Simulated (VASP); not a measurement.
# InP (R3m) in VASP: further runs, part 3 of 3

VASP 6.6.1. Earlier steps stand in the parts before.

### Step 6. Single point, PBE (epitaxial 111 strain +3.0%)

The input, INCAR:

```
  PREC = Accurate
  ENCUT = 520
  EDIFF = 1E-6
  ISMEAR = -1
  SIGMA = 0.02
  LREAL = False
  LASPH = True
  NELM = 60
  ALGO = Normal
  ISIF = 2
  LWAVE = False
  LCHARG = False
  GGA = PE
  NBANDS = 16
```

The input, KPOINTS:

```
Automatic mesh
0
Gamma
  8 8 8
```

The input, POSCAR:

```
InP
1.0
   -0.0922424359      2.9501588280      2.9501588280
    2.9501588280     -0.0922424359      2.9501588280
    2.9501588280      2.9501588280     -0.0922424359
In P
1 1
Direct
   -0.0024041056     -0.0024041056     -0.0024041056
    0.2524041056      0.2524041056      0.2524041056
```

Potentials or basis: VASP PAW PBE potentials, release 64 (In_d, P).

On the command line:

```
> cat potpaw_PBE.64/In_d/POTCAR potpaw_PBE.64/P/POTCAR > POTCAR
> mpirun -np 1 vasp_std > vasp.out
```

OUTCAR:

```text
PREC = Accurate
   ENCUT = 520
   EDIFF = 1E-6
   ISMEAR = -1
   LREAL = False
   LASPH = True
   NELM = 60
   ISIF = 2
   GGA = PE

 ion  position               nearest neighbor table
   1  0.998  0.998  0.998-   2 2.56   2 2.61   2 2.61   2 2.61
   2  0.252  0.252  0.252-   1 2.56   1 2.61   1 2.61   1 2.61

  LATTYP: Found a trigonal (rhomboedric) cell.
 ALAT       =     4.1731741981
 COS(alpha) =     0.4685040513

  Lattice vectors:

 A1 = (  -0.0922424359,   2.9501588280,   2.9501588280)
 A2 = (   2.9501588280,  -0.0922424359,   2.9501588280)
 A3 = (   2.9501588280,   2.9501588280,  -0.0922424359)

Analysis of symmetry for initial positions (statically):
=====================================================================
 Subroutine PRICEL returns:
 Original cell was already a primitive cell.

 Routine SETGRP: Setting up the symmetry group for a
 trigonal (rhombohedral) supercell.

 Subroutine GETGRP returns: Found  6 space group operations
 (whereof  6 operations were pure point group operations)
 out of a pool of 12 trial point group operations.

The static configuration has the point symmetry C_3v.

Analysis of symmetry for dynamics (positions and initial velocities):
[... 153 lines left out ...]
  ---------------------------------------------------
  free energy    TOTEN  =        -8.38441039 eV

  energy without entropy =       -8.38440753  energy(sigma->0) =       -8.38440896

 E-fermi :   4.7274     XC(G=0):  -8.9965

 val. band max:        4.6085631737   @ k =   0.0000   0.0000   0.0000
 cond. band min:       4.8461699409   @ k =   0.0000   0.0000   0.0000
 fundamental gap:      0.2376067671
 Fermi energy:         4.7274117984

 k-point     1 :       0.0000    0.0000    0.0000
  band No.  band energies     occupation
      1      -9.5810      2.00000
      2      -9.5761      2.00000
      3      -9.5761      2.00000
      4      -9.4565      2.00000
      5      -9.4565      2.00000
      6      -6.5888      2.00000
[... 433 lines left out ...]
      3      -9.5479      2.00000
      4      -9.4611      2.00000
      5      -9.4470      2.00000
      6      -5.6600      2.00000
[... 8 lines left out ...]
     15      14.2629      0.00000
     16      14.8197      0.00000

 [... further k-points ...]
[... 5 lines left out ...]
  --------------------------------------------------------------------------------------
  -------------------------------------------------------------------------------------
  Total       -0.3193173     -0.3193173     -0.3193173      0.4155932      0.4155932      0.4155932
  in kB       -9.5162932     -9.5162932     -9.5162932     12.3855087     12.3855087     12.3855087
  external PRESSURE =      -9.5162932 kB  Pullay stress =       0.0000000 kB

 VOLUME and BASIS-vectors are now :
 -----------------------------------------------------------------------------
  energy-cutoff  :      520.00
  volume of cell :       53.76
      direct lattice vectors                 reciprocal lattice vectors
    -0.092242436  2.950158828  2.950158828    -0.161733801  0.166953940  0.166953940
     2.950158828 -0.092242436  2.950158828     0.166953940 -0.161733801  0.166953940
     2.950158828  2.950158828 -0.092242436     0.166953940  0.166953940 -0.161733801

 POSITION                                       TOTAL-FORCE (eV/Angst)
 -----------------------------------------------------------------------------------
      5.79411      5.79411      5.79411        -0.009220     -0.009220     -0.009220
      1.46598      1.46598      1.46598         0.009220      0.009220      0.009220
 -----------------------------------------------------------------------------------
    total drift:                               -0.000307     -0.000307     -0.000307

  FREE ENERGIE OF THE ION-ELECTRON SYSTEM (eV)
  ---------------------------------------------------
  free  energy   TOTEN  =        -8.3844103894 eV

  energy  without entropy=       -8.3844075294  energy(sigma->0) =       -8.38440896
```

stdout:

```text
POSCAR found type information on POSCAR InP
 POSCAR found :  2 types and       2 ions
 scaLAPACK will be used
 LDA part: xc-table for (Slater+PW92), standard interpolation
 POSCAR, INCAR and KPOINTS ok, starting setup
 FFT: planning ... GRIDC
 FFT: planning ... GRID_SOFT
 FFT: planning ... GRID
 WAVECAR not read
 entering main loop
```

It took 46 s on 1 thread of Intel Xeon 8259CL, shared host; peak memory 0.21 GiB.

Results:

```
Free energy            : -8.3844 eV
Pressure               : -1.0 GPa
Largest force          : 0.016 eV/Å
Band gap on the k mesh : 0.24 eV, direct
```

Forces on the atoms (eV/Å):
```
In  -0.009 -0.009 -0.009
P    0.009  0.009  0.009
```

Caveat: the cell differs from its parent crystal (epitaxial 111 strain +3.0%); spin-orbit coupling is left out, which moves the levels of the heavy elements.

### Step 7. The runs side by side

```csv
cell,gap on the mesh (eV),pressure (GPa),largest force (eV/Å)
"a = 4.183 Å, angles 58.6°, 2 atoms",0.64,3.6,0.01
"a = 4.179 Å, angles 59.3°, 2 atoms",0.62,2.6,-
"a = 4.176 Å, angles 60.7°, 2 atoms",0.44,0.7,-
"a = 4.174 Å, angles 61.4°, 2 atoms",0.32,-0.2,0.01
"a = 4.173 Å, angles 62.1°, 2 atoms",0.24,-1.0,0.02
```

Alike in all rows: task single point; level PBE; potentials or basis VASP PAW PBE potentials, release 64 (In_d, P); no spin polarisation; k mesh 8 × 8 × 8; cutoff (eV) 520; smearing fermi-dirac 0.02 eV.

Caveats: spin-orbit coupling is left out, which moves the levels of the heavy elements.

Absolute energies hang on the potentials; compare differences alone.
